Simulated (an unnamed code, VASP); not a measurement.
## Two plane-wave programs on SiAs4

The input INCAR:

```
SYSTEM = SiAs4
  PREC = Accurate
  ENCUT = 510
  EDIFF = 1E-7
  ISMEAR = 0
  SIGMA = 0.1
  LREAL = .False.
  LASPH = .True.
  NELM = 120
  ALGO = Normal
  ISIF = 3
  LWAVE = .False.
  LCHARG = .False.
  GGA = PE
  IBRION = 2
  NSW = 90
  EDIFFG = -0.04
  GGA_COMPAT = .False.
  NELMIN = 4
```

Contents of KPOINTS:

```
Automatic mesh
0
Gamma
  6 6 2
  0 0 0
```

POSCAR

```
SiAs4
1.0
    3.2892539600      0.0000000000      0.0000000000
   -1.6446269800      2.8485774900      0.0000000000
    0.0000000000      0.0000000000     10.5765348800
Si As
1 4
Direct
    0.0000000000      0.0000000000      0.0000000000
    0.3333333300      0.6666666700      0.8658552800
    0.3333333300      0.6666666700      0.3767953500
    0.6666666700      0.3333333300      0.1341447200
    0.6666666700      0.3333333300      0.6232046500
```

Input for the unnamed code:

```yaml
crystal:
  lattice:
    - [3.28925396, 0.0, 0.0]
    - [-1.64462698, 2.84857749, 0.0]
    - [0.0, 0.0, 10.57653488]
  atoms:
    - { symbol: Si, position: [0.0, 0.0, 0.0] }
    - { symbol: As, position: [0.33333333, 0.66666667, 0.86585528] }
    - { symbol: As, position: [0.33333333, 0.66666667, 0.37679535] }
    - { symbol: As, position: [0.66666667, 0.33333333, 0.13414472] }
    - { symbol: As, position: [0.66666667, 0.33333333, 0.62320465] }
basis:
  ecutwfc: 420
kpoints:
  mp_grid: { grid: [6, 6, 2] }
hamiltonian:
  xc: pbe
scf:
  occupations: { method: gaussian, width: 0.1 }
  lower_state_search: "off"
output:
  forces: true
  stress: true
  eigenvalues: true
relax:
  adjacent_minimum: "off"
  f_tol: 0.04
  max_steps: 70
  cell: { stress_tol: 0.4 }
```

Change from the starting cell: species swapped into the Co4H type (P-3m1, No. 164).

Alike in both runs: task relaxation of cell and atoms; functional PBE; k mesh 6 × 6 × 2; occupations gaussian, width 0.1 eV; no spin polarisation.

|  | VASP | unnamed code |
| --- | --- | --- |
| version | VASP 6.6.1 | unnamed code |
| potentials or method | VASP PAW PBE potentials, release 64 (Si, As_d) | scalar-relativistic, plane waves, PAW |
| plane-wave cutoff (eV) | 510 | 420 |
| valence electrons in the cell | 64 | 64 |

|  | VASP | unnamed code | unnamed code less VASP |
| --- | --- | --- | --- |
| gap on the k mesh at the Fermi level, each at its own relaxed structure (eV) | none | none | - |
| relaxed volume (Å³/atom) | 19.54 | 20.83 | +1.296 |
| relaxed length of the cell vector where the two differ most in proportion (Å) | 8.291 | 9.548 | +1.2569 |

A gap of «none» marks a metal or a gap that the smearing closes. One of these differences is far larger than is usual between the two programs; its cause wasn't traced.

The k mesh is coarse, so the values compare programs but aren't converged.

Run times:

- unnamed code: 85 s of wall time on 1 thread of an Intel Xeon at 2.5 GHz (Skylake/Cascade Lake), started by `dft run input.yaml --threads 1 --pin off --max-ram 2560MiB --backend cpu --events-out ev --progress --plain --runs-dir out`.

Each time is that of a single run on a host shared with other jobs, which can slow it. The unnamed code's time covers its whole relaxation, of 12 steps. The unnamed code was a development build. These times show the scale of the cost.
